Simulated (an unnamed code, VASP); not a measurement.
One calculation of WSe2, two programs

```
W Se
1.0
     3.41700    0.00000    0.00000
    -1.70850    2.95921    0.00000
     0.00000    0.00000   32.00000
W Se
1 2
Direct
  0.00000 0.00000 0.50000
  0.33333 0.66667 0.55081
  0.33333 0.66667 0.44919
```

Alike in both runs: task single point; functional PBE; dispersion D3(BJ); k mesh 9 × 9 × 1; occupations gaussian, width 0.02 eV; no spin polarisation.

```csv
,VASP,unnamed code
version,VASP 6.6.1,unnamed code
potentials or method,"VASP PAW PBE potentials, release 64 (W_sv, Se), cutoff 400 eV","scalar-relativistic, plane waves, PAW"
valence electrons in the cell,26,46
```

```tsv
	VASP	unnamed code	unnamed code less VASP
gap on the k mesh at the Fermi level (eV)	1.12	1.13	+0.007
least direct gap on the mesh (eV)	1.20	1.20	+0.003
rms of the force components (eV/Å)	0.117	0.096	-0.0208
```

Atom by atom the forces differ by 0.021 eV/Å (rms over components). VASP's potentials hold 26 valence electrons a cell and the unnamed code's 46, so a difference there can come from the potentials and not from the codes.

Neither program's run includes spin-orbit coupling.

How long it took:

|  | VASP | unnamed code |
| --- | --- | --- |
| wall time | not given | 12 s |
| run on | 1 core | 1 thread |
| processor | Intel Xeon 8259CL | Arm Neoverse V2 |
| launch command | `mpirun -np 1 vasp_std > vasp.out` | `dft run input.yaml --threads 1 --pin off --max-ram 3072MiB --backend cpu --events-out ev --progress --plain --runs-dir out` |

Each time is that of a single run on a shared host, so it is rough. A time includes anything else that the run computed. The unnamed code was a development build.
